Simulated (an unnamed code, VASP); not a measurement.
# One calculation of TaAs, two programs

```xyz
4
Lattice="-1.7320 1.7320 5.8665 1.7320 -1.7320 5.8665 1.7320 1.7320 -5.8665" Properties=species:S:1:pos:R:3 pbc="T T T"
Ta    1.7320    0.0000    5.8686
Ta    0.0000    0.0000    8.8019
As    1.7320    0.0000    0.9670
As    0.0000    0.0000    3.9002
```

Alike in both runs: task electric field gradients; functional PBE; k mesh 18 × 18 × 18; occupations fermi-dirac, width 0.15 eV; no spin polarisation.

|  | VASP | unnamed code |
| --- | --- | --- |
| version | VASP 6.6.1 | unnamed code |
| potentials or method | VASP PAW PBE potentials, release 64 (Ta_sv_GW, As_d) | scalar-relativistic, plane waves, PAW |
| plane-wave cutoff (eV) | 400 | 420 |
| valence electrons in the cell | 56 | 56 |

```tsv
	VASP	unnamed code	unnamed code less VASP
gap on the k mesh at the Fermi level (eV)	none	none	-
size of Vzz on the site where it differs most (V/Å²)	23.7	33.5	+9.81
```

A gap of «none» marks a metal or a gap that the smearing closes. One of these differences is far larger than is usual between the two programs; its cause wasn't traced. The functional is the same, so the differences come from potentials, cutoffs and numerics.

Neither program's run includes spin-orbit coupling.

How long it took:

- unnamed code: 41 s of wall time on 2 threads of an Arm Neoverse V2, started by `dft run input.yaml --threads 2 --pin off --max-ram 5120MiB --backend cpu --events-out ev --progress --plain --runs-dir out`.

Each time is that of a single run on a host shared with other jobs, which can slow it. A run may also have computed things that aren't shown. The unnamed code was a development build. These times show the scale of the cost.
